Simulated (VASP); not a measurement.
Set up this calculation in VASP 6.6.1, as the native input.

- Task: single point
- Functional: PBE
- Potentials or basis: VASP PAW PBE potentials, release 64 (Pr_3, B), 4f in core
- Cutoff: 500 eV
- k mesh: 12 × 12 × 6
- Occupations: gaussian, width 0.1 eV
- Spin: no spin polarisation
- Dipole correction: no
- Further INCAR settings: ALGO = Normal; EDIFF = 1e-06; NBANDS = 20

The structure of Pr2B lies in POSCAR:

```
Pr2B
1.0
    3.8607495917      0.0000000000      0.0000000000
   -1.9303747958      3.3435072241      0.0000000000
    0.0000000000      0.0000000000      6.7233668800
Pr B
2 1
Direct
    0.3333333333      0.6666666667      0.2225316779
    0.6666666667      0.3333333333      0.7774683221
    0.0000000000      0.0000000000      0.0000000000
```

The cell was generated, and may not be a known phase.

One way to write it, as run:

INCAR

```
SYSTEM = Pr2B
PREC = Accurate
ENCUT = 500
EDIFF = 1E-6
ISMEAR = 0
SIGMA = 0.1
LREAL = .False.
LASPH = .True.
NELM = 200
ALGO = Normal
ISIF = 2
LWAVE = .False.
LCHARG = .False.
GGA = PE
NBANDS = 20
GGA_COMPAT = .False.
LMAXMIX = 6
```

KPOINTS

```
regular mesh
0
Gamma
  12 12 6
  0 0 0
```

Potentials or basis: VASP PAW PBE potentials, release 64 (Pr_3, B), 4f in core.

Launch:

```console
$ cat potpaw_PBE.64/Pr_3/POTCAR potpaw_PBE.64/B/POTCAR > POTCAR
$ mpirun -np 1 vasp_std > vasp.out
```

It gave:

| Quantity | Value |
| --- | --- |
| Pressure | 0.1 GPa |
| Largest force | 0.005 eV/Å |
| Band gap on the k mesh | zero (an odd number of electrons rules out a gap without spin polarisation) |

Caveat: spin-orbit coupling is left out, which moves the levels of the heavy elements; the 4f electrons are frozen in the core, so they carry no moment and show no levels.

Wall time 120 s on 1 thread of Intel(R) Xeon(R) Platinum 8488C (Sapphire Rapids), on a shared host, peak memory 0.29 GiB.
